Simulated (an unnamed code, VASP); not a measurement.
# One calculation of OsPd3, two programs

The input POSCAR:

```
OsPd3
1.0
    3.7980409339      0.0000000000      0.0000000000
    0.0000000000      3.7980409339      0.0000000000
    0.0000000000      0.0000000000      3.7980409339
Pd Os
3 1
Direct
    0.0000000000      0.5000000000      0.5000000000
    0.5000000000      0.0000000000      0.5000000000
    0.5000000000      0.5000000000      0.0000000000
    0.0000000000      0.0000000000      0.0000000000
```

Contents of INCAR.step1:

```
PREC = Accurate
ENCUT = 600
ISMEAR = 0
SIGMA = 0.1
LREAL = False
LASPH = True
NELM = 80
GGA = PE
ALGO = Normal
EDIFF = 1E-4
LWAVE = True
LCHARG = False
```

Contents of INCAR.step2:

```
PREC = Accurate
ENCUT = 600
EDIFF = 1E-6
ISMEAR = 0
SIGMA = 0.1
LREAL = False
LASPH = True
NELM = 80
ALGO = Normal
ISIF = 3
LWAVE = False
LCHARG = False
METAGGA = R2SCAN
LMIXTAU = True
IBRION = 2
NSW = 90
EDIFFG = -0.04
ISTART = 1
```

The input KPOINTS:

```
regular mesh
0
Gamma
  4 4 4
```

Input for the unnamed code:

```yaml
crystal:
  lattice:
    - [3.7980409339, 0.0, 0.0]
    - [0.0, 3.7980409339, 0.0]
    - [0.0, 0.0, 3.7980409339]
  atoms:
    - { symbol: Pd, position: [0.0, 0.5, 0.5] }
    - { symbol: Pd, position: [0.5, 0.0, 0.5] }
    - { symbol: Pd, position: [0.5, 0.5, 0.0] }
    - { symbol: Os, position: [0.0, 0.0, 0.0] }
basis:
  ecutwfc: 500
kpoints:
  mp_grid: { grid: [4, 4, 4] }
hamiltonian:
  xc: r2scan
scf:
  occupations: { method: gaussian, width: 0.1 }
  lower_state_search: "off"
output:
  forces: true
  stress: true
  eigenvalues: true
relax:
  adjacent_minimum: "off"
  f_tol: 0.04
  max_steps: 70
  cell: { stress_tol: 0.4 }
```

Alike in both runs: task relaxation of cell and atoms; functional r2SCAN; k mesh 4 × 4 × 4; occupations gaussian, width 0.1 eV; no spin polarisation.

|  | VASP | unnamed code |
| --- | --- | --- |
| version | VASP 6.6.1 | unnamed code |
| potentials or method | VASP PAW PBE potentials, release 64 (Pd, Os) | scalar-relativistic, plane waves, PAW |
| plane-wave cutoff (eV) | 600 | 500 |
| valence electrons in the cell | 38 | 70 |

|  | VASP | unnamed code | unnamed code less VASP |
| --- | --- | --- | --- |
| gap on the k mesh at the Fermi level, each at its own relaxed structure (eV) | none | none | - |
| relaxed volume (Å³/atom) | 14.72 | 14.64 | -0.077 |
| relaxed length of the cell vector where the two differ most in proportion (Å) | 3.890 | 3.883 | -0.0068 |

VASP's potentials were made for PBE, not for r2SCAN. A gap of «none» marks a metal or a gap that the smearing closes. VASP's potentials hold 38 valence electrons a cell and the unnamed code's 70, so a difference there can come from the potentials and not from the codes.

The k mesh is coarse, so the values compare programs but aren't converged. Neither program's run includes spin-orbit coupling.

Cost of the runs:

|  | unnamed code | VASP |
| --- | --- | --- |
| wall time | 17 s | not given |
| run on | 1 thread | 1 core |
| processor | AMD EPYC 7B13 (Zen 3) | Intel Xeon 6975P-C (Granite Rapids) |
| launch command | `dft run input.yaml --threads 1 --pin off --max-ram 2560MiB --backend cpu --events-out ev --progress --plain --runs-dir out` | `mpirun -np 1 vasp_std > vasp.out` |

Each run was timed once on a host shared with other jobs, which can slow it. The unnamed code's time covers its whole relaxation, of 5 steps. The unnamed code was a development build. These times show the scale of the cost.
